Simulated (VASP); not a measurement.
# Ga3SiP3 (an interface model) in VASP: single point with PBEsol

Aim: the single point of Ga3SiP3 (an interface model) with PBEsol.

Everything below comes from runs of VASP 6.6.1. Logs are shortened: lines on timing, memory, paths and dates and some standing lists are left out, and cuts for length are marked.

### Step 1. The cell of the first run

The cell holds layers of an interface, 28 atoms: a = 3.842 Å, b = 5.433 Å, c = 26.933 Å, α = 90.00°, β = 90.00°, γ = 90.00°.

### Step 2. Single point, PBEsol

INCAR reads:

```
SYSTEM = Ga3SiP3
PREC = Accurate
ENCUT = 520
EDIFF = 1E-6
ISMEAR = 1
SIGMA = 0.05
LREAL = Auto
LASPH = .TRUE.
NELM = 80
ALGO = Normal
ISIF = 2
LWAVE = .FALSE.
LCHARG = .FALSE.
GGA = PS
NELECT = 233.0
NBANDS = 136
```

KPOINTS reads:

```
Automatic mesh
0
G
  4 3 1
  0 0 0
```

POSCAR reads:

```
Ga3SiP3
1.0
    2.7163950000     -2.7163950000      0.0000000000
    0.0000000000      0.0000000000      5.4327900000
  -19.0446790000    -19.0446790000      0.0000000000
Ga Si P
12 4 12
Direct
    0.9952770000      0.0036690000      0.8570970000
    0.0005500000      0.9942560000      0.5708770000
    0.9904920000      0.9974290000      0.2853400000
    0.9959390000      0.0011410000      0.7141650000
    0.0049540000      0.0007840000      0.4279340000
    0.9985180000      0.0068620000      0.1415730000
    0.5010400000      0.5002340000      0.7851300000
    0.4978320000      0.5030110000      0.5006160000
    0.5033350000      0.4960080000      0.2146290000
    0.5052730000      0.4997600000      0.9278670000
    0.5117610000      0.5025500000      0.6436430000
    0.4970020000      0.4991860000      0.3566350000
    0.0034500000      0.9914290000      0.0003950000
    0.0055130000      0.2503370000      0.0707130000
    0.4953610000      0.4992750000      0.0709950000
    0.4962770000      0.7460570000      0.0005200000
    0.0047310000      0.2526270000      0.7853670000
    0.9997870000      0.2512090000      0.4990270000
    0.0011060000      0.2508860000      0.2144580000
    0.9956300000      0.2523600000      0.9280410000
    0.0018730000      0.2481330000      0.6429540000
    0.0020720000      0.2463820000      0.3566120000
    0.5030140000      0.7490570000      0.7143170000
    0.5008740000      0.7518780000      0.4283030000
    0.5090890000      0.7510860000      0.1416870000
    0.5022010000      0.7492660000      0.8572350000
    0.4984070000      0.7519080000      0.5711360000
    0.5041060000      0.7544700000      0.2875370000
```

Potentials or basis: VASP PAW PBE potentials, release 64 (Ga_d, Si, P).

The run is started by

```bash
> cat potpaw_PBE.64/Ga_d/POTCAR potpaw_PBE.64/Si/POTCAR potpaw_PBE.64/P/POTCAR > POTCAR
> mpirun -np 1 vasp_std > vasp.out
```

OUTCAR:

```text
SYSTEM = Ga3SiP3
   PREC = Accurate
   ENCUT = 520
   EDIFF = 1E-6
   ISMEAR = 1
   LREAL = Auto
   LASPH = .TRUE.
   NELM = 80
   ISIF = 2
   GGA = PS
   NELECT = 233.0

 ion  position               nearest neighbor table
   1  0.995  0.004  0.857-  20 2.34  26 2.34  17 2.36  26 2.39
   2  0.001  0.994  0.571-  27 2.32  27 2.34  21 2.38  18 2.39
   3  0.990  0.997  0.285-  28 2.29  22 2.35  19 2.35  28 2.37
   4  0.996  0.001  0.714-  23 2.34  21 2.34  17 2.35  23 2.38
   5  0.005  0.001  0.428-  24 2.34  22 2.34  18 2.35  24 2.36
   6  0.999  0.007  0.142-  14 2.32  25 2.34  19 2.37  25 2.40
[... 20 lines left out ...]
  27  0.498  0.752  0.571-   2 2.32   8 2.33   2 2.34  11 2.38
  28  0.504  0.754  0.288-   3 2.29  12 2.32   3 2.37   9 2.41

  LATTYP: Found a simple orthorhombic cell.
 ALAT       =     3.8415626498
 B/A-ratio  =     1.4142135624
 C/A-ratio  =     7.0110123896

  Lattice vectors:

 A1 = (   2.7163950000,  -2.7163950000,   0.0000000000)
 A2 = (   0.0000000000,   0.0000000000,   5.4327900000)
 A3 = ( -19.0446790000, -19.0446790000,   0.0000000000)

Analysis of symmetry for initial positions (statically):
=====================================================================
 Subroutine PRICEL returns:
 Original cell was already a primitive cell.

 Routine SETGRP: Setting up the symmetry group for a
 simple orthorhombic supercell.

 Subroutine GETGRP returns: Found  1 space group operations
 (whereof  1 operations were pure point group operations)
 out of a pool of  8 trial point group operations.

The static configuration has the point symmetry C_1 .

Analysis of symmetry for dynamics (positions and initial velocities):
=====================================================================
 Subroutine PRICEL returns:
 Original cell was already a primitive cell.

 Routine SETGRP: Setting up the symmetry group for a
 simple orthorhombic supercell.

 Subroutine GETGRP returns: Found  1 space group operations
 (whereof  1 operations were pure point group operations)
 out of a pool of  8 trial point group operations.

The dynamic configuration has the point symmetry C_1 .

 Subroutine INISYM returns: Found  1 space group operations
 (whereof  1 operations are pure point group operations),
 and found     1 'primitive' translations

----------------------------------------------------------------------------------------

                                     Primitive cell

  volume of cell :     562.1076

  direct lattice vectors                    reciprocal lattice vectors
     2.716395000 -2.716395000  0.000000000     0.184067487 -0.184067487  0.000000000
     0.000000000  0.000000000  5.432790000     0.000000000  0.000000000  0.184067487
   -19.044679000-19.044679000  0.000000000    -0.026254052 -0.026254052  0.000000000

  length of vectors
     3.841562650  5.432790000 26.933243333     0.260310736  0.184067487  0.037128837

  position of ions in fractional coordinates (direct lattice)
     0.995277000  0.003669000  0.857097000
     0.000550000  0.994256000  0.570877000
     0.990492000  0.997429000  0.285340000
     0.995939000  0.001141000  0.714165000
     0.004954000  0.000784000  0.427934000
     0.998518000  0.006862000  0.141573000
[... 20 lines left out ...]
     0.498407000  0.751908000  0.571136000
     0.504106000  0.754470000  0.287537000

  ion indices of the primitive-cell ions
   primitive index   ion index
                 1           1
                 2           2
                 3           3
                 4           4
                 5           5
                 6           6
[... 20 lines left out ...]
                27          27
                28          28

----------------------------------------------------------------------------------------

 KPOINTS: Automatic mesh

Automatic generation of k-mesh.
 Grid dimensions read from file:
 generate k-points for:    4    3    1

 Generating k-lattice:

  Cartesian coordinates                     Fractional coordinates (reciprocal lattice)
     0.046016872 -0.046016872  0.000000000     0.250000000  0.000000000  0.000000000
     0.000000000  0.000000000  0.061355829     0.000000000  0.333333333  0.000000000
    -0.026254052 -0.026254052  0.000000000     0.000000000  0.000000000  1.000000000

  Length of vectors
     0.065077684  0.061355829  0.037128837

  Shift w.r.t. Gamma in fractional coordinates (k-lattice)
     0.000000000  0.000000000  0.000000000

 Subroutine IBZKPT returns following result:
 ===========================================

 Found      7 irreducible k-points:

 Following reciprocal coordinates:
            Coordinates               Weight
  0.000000  0.000000  0.000000      1.000000
  0.250000  0.000000  0.000000      2.000000
  0.500000  0.000000  0.000000      1.000000
  0.000000  0.333333  0.000000      2.000000
  0.250000  0.333333  0.000000      2.000000
  0.250000 -0.333333  0.000000      2.000000
  0.500000  0.333333  0.000000      2.000000
   k-points           NKPTS =      7   k-points in BZ     NKDIM =      7   number of bands    NBANDS=    136
   number of dos      NEDOS =    301   number of ions     NIONS =     28
   total plane-waves  NPLWV = 240000
   dimension x,y,z NGX =    30 NGY =   40 NGZ =  200
   dimension x,y,z NGXF=    60 NGYF=   80 NGZF=  400
   ions per type =              12   4  12
   NGX,Y,Z   is equivalent  to a cutoff of  12.98, 12.24, 12.35 a.u.
   NGXF,Y,Z  is equivalent  to a cutoff of  25.97, 24.48, 24.69 a.u.
 SYSTEM =  Ga3SiP3
   PREC   = accura    normal or accurate (medium, high low for compatibility)
   ISTART =      0    job   : 0-new  1-cont  2-samecut
   ICHARG =      2    charge: 1-file 2-atom 10-const
   ISPIN  =      1    spin polarized calculation?
   LNONCOLLINEAR =      F non collinear calculations
   LSORBIT =      F    spin-orbit coupling
   LASPH  =      T    aspherical Exc in radial PAW
   ENCUT  =  520.0 eV  38.22 Ry    6.18 a.u.   7.14 10.10 50.08*2*pi/ulx,y,z
   NELM   =     80;   NELMIN=  2; NELMDL= -5     # of ELM steps
   EDIFF  = 0.1E-05   stopping-criterion for ELM
   LREAL  =      T    real-space projection
   EDIFFG = 0.1E-04   stopping-criterion for IOM
   NSW    =      0    number of steps for IOM
   IBRION =     -1    ionic relax: 0-MD 1-quasi-New 2-CG
   NFREE  =      0    steps in history (QN), initial steepest desc. (CG)
   ISIF   =      2    stress and relaxation
   ISYM   =      2    0-nonsym 1-usesym 2-fastsym
   POTIM  = 0.5000    time-step for ionic-motion
   TEBEG  =    0.0;   TEEND  =   0.0 temperature during run
   PSTRESS=    0.0 pullay stress
   NELECT =     233.0000    total number of electrons
   NUPDOWN=      -1.0000    fix difference up-down
   EMIN   =  10.00;   EMAX   =-10.00  energy-range for DOS
   EFERMI =   0.00;   METHOD = LEGACY
   ISMEAR =     1;   SIGMA  =   0.05  broadening in eV -4-tet -1-fermi 0-gaus
   EFERMI_NEDOS =   21; number of points for ismear=-14 and -15
   IALGO  =     38    algorithm
   IMIX   =      4    mixing-type and parameters
     AMIX     =   0.40;   BMIX     =  1.00
     AMIX_MAG =   1.60;   BMIX_MAG =  1.00
  volume/ion in A,a.u.               =      20.08       135.47
  Fermi-wavevector in a.u.,A,eV,Ry     =   1.220638  2.306672 20.272106  1.489958
  Thomas-Fermi vector in A             =   2.355849
   LORBIT       =      0    0 simple, 1 ext, 2 COOP (PROOUT), +10 PAW based schemes
   GGA     = PS    functional components
   LHFCALC =     F    Hartree Fock is set to
   AEXX    =    0.0000 exact exchange contribution
   IVDW    =     0    specifies the selected vdW correction
   LEPSILON=     F    determine dielectric tensor
   LRPA    =     F    only Hartree local field effects (RPA)
 non-spin polarized calculation
 Methfessel and Paxton  Order N= 1 SIGMA  =   0.05
  energy-cutoff  :      520.00
  volume of cell :      562.11
 maximum number of plane-waves:     15208
 NGX is ok and might be reduce to    30
   NGX = 15   NGY = 21   NGZ =101

 number of electron     233.0000027 magnetization

 Free energy of the ion-electron system (eV)
  ---------------------------------------------------
  ext. energy  EPLUGINS =         0.00000000
  ---------------------------------------------------
  free energy    TOTEN  =      -134.98928810 eV

  energy without entropy =     -134.98676887  energy(sigma->0) =     -134.98844836

 E-fermi :   6.2163     XC(G=0): -10.0310

 val. band max:        6.2024433984   @ k =   0.0000   0.3333   0.0000
 cond. band min:       6.2266983644   @ k =   0.5000   0.0000   0.0000
 fundamental gap:      0.0242549661
 Fermi energy:         6.2163064511

 k-point     1 :       0.0000    0.0000    0.0000
  band No.  band energies     occupation
      1     -10.0610      2.00000
      2     -10.0258      2.00000
      3     -10.0059      2.00000
      4      -9.9877      2.00000
      5      -9.9684      2.00000
      6      -9.9537      2.00000
[... 120 lines left out ...]
    127       7.4773      0.00000
    128       7.5173      0.00000

 k-point     2 :       0.2500    0.0000    0.0000
  band No.  band energies     occupation
      1     -10.0590      2.00000
      2     -10.0333      2.00000
      3     -10.0157      2.00000
      4      -9.9987      2.00000
      5      -9.9867      2.00000
      6      -9.9725      2.00000
[... 120 lines left out ...]
    127       7.8961      0.00000
    128       7.9524      0.00000

 k-point     3 :       0.5000    0.0000    0.0000
  band No.  band energies     occupation
      1     -10.0731      2.00000
      2     -10.0452      2.00000
      3     -10.0215      2.00000
      4     -10.0160      2.00000
      5     -10.0019      2.00000
      6      -9.9827      2.00000
[... 120 lines left out ...]
    127       7.0841     -0.00000
    128       7.1074     -0.00000

 k-point     4 :       0.0000    0.3333    0.0000
  band No.  band energies     occupation
      1     -10.0463      2.00000
      2     -10.0199      2.00000
      3     -10.0017      2.00000
      4      -9.9859      2.00000
      5      -9.9759      2.00000
      6      -9.9611      2.00000
[... 120 lines left out ...]
    127       7.2980      0.00000
    128       7.4114      0.00000

 k-point     5 :       0.2500    0.3333    0.0000
  band No.  band energies     occupation
      1     -10.0515      2.00000
      2     -10.0241      2.00000
      3     -10.0077      2.00000
      4      -9.9965      2.00000
      5      -9.9824      2.00000
      6      -9.9673      2.00000
[... 120 lines left out ...]
    127       8.0965      0.00000
    128       8.2335      0.00000

 k-point     6 :       0.2500   -0.3333    0.0000
  band No.  band energies     occupation
      1     -10.0513      2.00000
      2     -10.0250      2.00000
      3     -10.0073      2.00000
      4      -9.9968      2.00000
      5      -9.9829      2.00000
      6      -9.9677      2.00000
[... 120 lines left out ...]
    127       8.1138      0.00000
    128       8.2427      0.00000

 k-point     7 :       0.5000    0.3333    0.0000
  band No.  band energies     occupation
      1     -10.0660      2.00000
      2     -10.0343      2.00000
      3     -10.0174      2.00000
      4     -10.0110      2.00000
      5      -9.9945      2.00000
      6      -9.9779      2.00000
[... 120 lines left out ...]
    127       7.6320      0.00000
    128       7.6571      0.00000
 [bands above 128 left out]

------------------------ aborting loop because EDIFF is reached ----------------------------------------

  FORCE on cell =-STRESS in cart. coord.  units (eV):
  Direction    XX          YY          ZZ          XY          YZ          ZX
  --------------------------------------------------------------------------------------
  -------------------------------------------------------------------------------------
  Total       11.2085378     10.7212554      7.4674250     -2.9272025     -0.2090519      1.0563334
  in kB       31.9477332     30.5588306     21.2844268     -8.3434151     -0.5958615      3.0108706
  external PRESSURE =      27.9303302 kB  Pullay stress =       0.0000000 kB

 VOLUME and BASIS-vectors are now :
 -----------------------------------------------------------------------------
  energy-cutoff  :      520.00
  volume of cell :      562.11
      direct lattice vectors                 reciprocal lattice vectors
     2.716395000 -2.716395000  0.000000000     0.184067487 -0.184067487  0.000000000
     0.000000000  0.000000000  5.432790000     0.000000000  0.000000000  0.184067487
   -19.044679000-19.044679000  0.000000000    -0.026254052 -0.026254052  0.000000000

 POSITION                                       TOTAL-FORCE (eV/Angst)
 -----------------------------------------------------------------------------------
    -13.61957    -19.02670      0.01993         0.124846     -0.180443     -0.247734
    -10.87068    -10.87366      5.40158        -0.039067      0.091409      0.436546
     -2.74364     -8.12478      5.41882         0.394347     -0.352469      0.276370
    -10.89568    -16.30641      0.00620         0.086713     -0.237330     -0.107708
     -8.13641     -8.16332      0.00426        -0.110944      0.085623     -0.057043
      0.01616     -5.40858      0.03728         0.044350     -0.413496     -0.381666
[... 20 lines left out ...]
     -9.52323    -12.23097      4.08496        -0.082958     -0.252847     -0.250060
     -4.10670     -6.84540      4.09888         0.071207      0.803368     -0.381320
 -----------------------------------------------------------------------------------
    total drift:                               -0.002332      0.003518     -0.011867

  FREE ENERGIE OF THE ION-ELECTRON SYSTEM (eV)
  ---------------------------------------------------
  free  energy   TOTEN  =      -134.9892881011 eV

  energy  without entropy=     -134.9867688725  energy(sigma->0) =     -134.98844836
```

Run time: 38 min. Hardware: 1 thread of Intel Xeon 8259CL, shared host; peak memory 0.75 GiB.

Results:

```yaml
Free_energy: -134.9893 eV
Largest_force: 0.958 eV/Å
```

Forces on the atoms (eV/Å):
```
Ga   0.125 -0.180 -0.248
Ga  -0.039  0.091  0.437
Ga   0.394 -0.352  0.276
Ga   0.087 -0.237 -0.108
Ga  -0.111  0.086 -0.057
Ga   0.044 -0.413 -0.382
Ga  -0.089 -0.285  0.176
Ga   0.245  0.161 -0.050
Ga   0.021  0.102  0.459
Ga  -0.386  0.089 -0.001
Ga  -0.060  0.387 -0.085
Ga  -0.051 -0.305 -0.113
Si   0.030  0.512  0.673
Si   0.024  0.637  0.540
Si   0.089 -0.576  0.176
Si   0.276 -0.192  0.394
P   -0.102  0.134 -0.153
P   -0.246 -0.176 -0.055
P   -0.007 -0.108 -0.340
P   -0.047 -0.603 -0.743
P    0.373 -0.033  0.073
P   -0.133  0.113  0.241
P   -0.153  0.161  0.204
P    0.028 -0.148 -0.162
P   -0.403  0.178 -0.545
P    0.103  0.407  0.023
P   -0.083 -0.253 -0.250
P    0.071  0.803 -0.381
```

Levels at points of the mesh, in eV from the Fermi level:
```csv
k point,band 113,band 114,band 115,band 116,band 117,band 118,band 119,band 120
"(0.00, 0.00, 0.00)",-1.55,-1.32,-1.28,-1.14,-0.11,0.02,0.10,0.19
"(0.50, 0.00, 0.00)",-3.23,-3.22,-2.52,-2.50,-0.11,-0.07,-0.04,0.01
```

Caveat: the k points lie up to 0.41 Å⁻¹ apart, too coarse for converged energies and pressures of a metal; the cell carries a net charge on a neutralising background, which shifts energy and pressure; the cell is charged against a uniform background, so pressure and absolute levels hang on convention; the PAW data sets were made with another functional, which shifts forces and pressure a little.
